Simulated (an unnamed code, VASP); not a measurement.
## One calculation of CsGe3Cl, two programs

```
CELL_PARAMETERS angstrom
5.34170 0.00000 0.00000
0.00000 5.34170 0.00000
0.00000 0.00000 5.34170
ATOMIC_POSITIONS crystal
Cs 0.00000 0.00000 0.00000
Ge 0.00000 0.50000 0.50000
Ge 0.50000 0.00000 0.50000
Ge 0.50000 0.50000 0.00000
Cl 0.50000 0.50000 0.50000
```

Change from the starting cell: species swapped into the ScRu3C type (Pm-3m, No. 221).

Alike in both runs: functional PBE; k mesh 4 × 4 × 4; occupations gaussian, width 0.1 eV; no spin polarisation.

The unnamed code relaxed the structure, and its values are those at the end. VASP's run is a single point on that final structure, the one shown.

|  | VASP | unnamed code |
| --- | --- | --- |
| version | VASP 6.6.1 | unnamed code |
| potentials or method | VASP PAW PBE potentials, release 64 (Cs_sv, Ge_d, Cl) | scalar-relativistic, plane waves, PAW |
| plane-wave cutoff (eV) | 520 | 420 |
| valence electrons in the cell | 58 | 58 |

|  | VASP | unnamed code | unnamed code less VASP |
| --- | --- | --- | --- |
| gap on the k mesh at the Fermi level (eV) | none | none | - |
| pressure (GPa) | 0.4 | 0.4 | -0.02 |

A gap of «none» marks a metal or a gap that the smearing closes.

Spin-orbit coupling is off throughout.

Cost of the runs:

- unnamed code: 6.8 s of wall time on 1 thread of an AMD EPYC 9R14 (Zen 4), started by `dft run input.yaml --threads 1 --pin off --max-ram 2560MiB --backend cpu --events-out ev --progress --plain --runs-dir out`.

Each run was timed once on a host shared with other jobs, which can slow it. The unnamed code's time covers its whole relaxation, of 4 steps. The unnamed code was a development build.
